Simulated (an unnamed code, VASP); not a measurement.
**One calculation of LiH, two programs**

POSCAR

```
LiH
1.0
    3.0875815400      0.0000000000      0.0000000000
   -1.5437907700      2.6739240499      0.0000000000
    0.0000000000      0.0000000000     24.6000000000
Li H
1 1
Direct
    0.3333333333      0.6666666667      0.3333333333
    0.6666666667      0.3333333333      0.3333333333
```

File INCAR.step1:

```
PREC = Accurate
ENCUT = 720
EDIFF = 1E-5
ISMEAR = 0
SIGMA = 0.01
LREAL = F
LASPH = T
NELM = 120
ALGO = Normal
ISIF = 2
LWAVE = T
LDIPOL = T
IDIPOL = 3
DIPOL = 0.5 0.5 0.333
GGA = PE
NBANDS = 9
GGA_COMPAT = F
NELMDL = -8
```

The input INCAR.step2:

```
PREC = Accurate
ENCUT = 720
EDIFF = 1E-6
ISMEAR = 0
SIGMA = 0.01
LREAL = F
LASPH = T
NELM = 120
ALGO = Normal
ISIF = 2
LWAVE = F
LCHARG = T
LDIPOL = T
IDIPOL = 3
DIPOL = 0.5 0.5 0.333
METAGGA = R2SCAN
LHFCALC = T
AEXX = 0.1
LMIXTAU = T
PRECFOCK = Normal
LELF = T
LVHAR = T
LVACPOTAV = T
ISTART = 1
NBANDS = 9
GGA_COMPAT = F
```

Contents of KPOINTS:

```
Automatic mesh
0
Gamma
  6 6 1
```

Input for the unnamed code:

```yaml
crystal:
  lattice:
    - [3.08758154, 0.0, 0.0]
    - [-1.54379077, 2.6739240499, 0.0]
    - [0.0, 0.0, 24.6]
  atoms:
    - { symbol: Li, position: [0.3333333333, 0.6666666667, 0.3333333333] }
    - { symbol: H, position: [0.6666666667, 0.3333333333, 0.3333333333] }
  periodic: [true, true, false]
kpoints:
  mp_grid: { grid: [6, 6, 1] }
  band_path:
    path: [[0.0, 0.0, 0.0], [0.5, 0.0, 0.0], [0.3333333333, 0.3333333333, 0.0]]
    npoints: 1
hamiltonian:
  xc: r2scanh
scf:
  occupations: { method: fixed }
  n_extra_bands: 4
output:
  forces: true
  stress: true
  eigenvalues: true
```

Alike in both runs: task single point; functional r2SCANh; k mesh 6 × 6 × 1; no spin polarisation.

|  | VASP | unnamed code |
| --- | --- | --- |
| version | VASP 6.6.1 | unnamed code |
| potentials or method | VASP PAW PBE potentials, release 64 (Li_sv, H) | plane waves, PAW |
| plane-wave cutoff (eV) | 720 | 500 |
| occupations | gaussian, width 0.01 eV | fixed |
| valence electrons in the cell | 4 | 4 |

```csv
,VASP,unnamed code,unnamed code less VASP
gap on the k mesh at the Fermi level (eV),4.64,4.63,-0.007
```

VASP's potentials were made for PBE, not for r2SCANh. The unnamed code's warnings: stress exchange threshold loose, stress scf threshold loose.

Run times:

- unnamed code: 8.2 s of wall time on 1 NVIDIA H100 GPU, with 2 threads of an AMD EPYC 7R13 (Zen 3).

Each time is that of a single run on a shared host, so it is rough. A run may also have computed things that aren't shown. The unnamed code was a development build.
